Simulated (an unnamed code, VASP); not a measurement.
**BP in VASP and in the unnamed code**

```xyz
2
Lattice="3.2210 0.0000 0.0000 -1.6105 2.7895 0.0000 0.0000 0.0000 28.0000" Properties=species:S:1:pos:R:3 pbc="T T T"
B     0.0000    1.8596   14.2855
P     1.6105    0.9298   13.7145
```

Alike in both runs: task single point; functional PBE; k mesh 12 × 12 × 1; occupations gaussian, width 0.02 eV; no spin polarisation.

```csv
,VASP,unnamed code
version,VASP 6.6.1,unnamed code
potentials or method,"VASP PAW PBE potentials, release 64 (B, P)","scalar-relativistic, plane waves, PAW"
plane-wave cutoff (eV),420,420
valence electrons in the cell,8,8
```

```csv
,VASP,unnamed code,unnamed code less VASP
gap on the k mesh at the Fermi level (eV),1.30,1.29,-0.015
least direct gap on the mesh (eV),1.30,1.29,-0.015
rms of the force components (eV/Å),1.401,1.399,-0.0028
```

Atom by atom the forces differ by 0.003 eV/Å (rms over components). With one functional, cell and mesh, what is left measures potentials, basis and numerics.

Cost of the runs:

- unnamed code: 4.8 s of wall time on 1 thread of an AMD EPYC 7R43 (Zen 3), started by `dft run input.yaml --threads 1 --pin off --max-ram 3072MiB --backend cpu --events-out ev --progress --plain --runs-dir out`.

Each run was timed once on a host shared with other jobs, which can slow it. A time includes anything else that the run computed. The unnamed code was a development build.
